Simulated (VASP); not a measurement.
Input of a VASP 6.6.1 run:

Contents of POSCAR:

```
BAs
1.0
    0.0000000000      2.3918698977      2.3918698977
    2.3918698977      0.0000000000      2.3918698977
    2.3918698977      2.3918698977      0.0000000000
B As
1 1
Direct
    0.0000000000      0.0000000000      0.0000000000
    0.2500000000      0.2500000000      0.2500000000
```

Contents of INCAR.step1:

```
  ALGO = Normal
  EDIFF = 1E-5
  ENCUT = 550
  GGA = PE
  GGA_COMPAT = F
  ISMEAR = 0
  LASPH = T
  LCHARG = F
  LREAL = F
  LWAVE = T
  NBANDS = 11
  NELM = 120
  PREC = Accurate
  SIGMA = 0.01
```

File INCAR.step2:

```
  ALGO = Normal
  EDIFF = 1E-6
  ENCUT = 550
  GGA_COMPAT = F
  ISIF = 2
  ISMEAR = 0
  ISTART = 1
  LASPH = T
  LCHARG = F
  LMIXTAU = T
  LREAL = F
  LWAVE = F
  METAGGA = R2SCAN
  NBANDS = 11
  NELM = 120
  PREC = Accurate
  SIGMA = 0.01
```

KPOINTS

```
k-points
0
Gamma
  8 8 8
```

Potentials or basis: VASP PAW PBE potentials, release 64 (B, As).

Command:

```bash
$ cat potpaw_PBE.64/B/POTCAR potpaw_PBE.64/As/POTCAR > POTCAR
$ cp INCAR.step1 INCAR
$ mpirun -np 1 vasp_std > vasp.out
$ cp INCAR.step2 INCAR
$ mpirun -np 1 vasp_std > vasp.out
```

What does it give for the pressure?

0.3 GPa.

What does it give for the band gap on the k mesh?

1.39 eV (least direct gap 3.44 eV).

Caveat: the PAW data sets were made with another functional, which shifts forces and pressure a little. r2SCAN opens gaps a little over a GGA but as a rule still falls short of measured ones.

Run time: the r2SCAN single point behind this (2 atoms in its input) took 62 s of wall time on one MPI rank of Intel Xeon (Emerald Rapids). The host was shared with other jobs, which can slow a run.
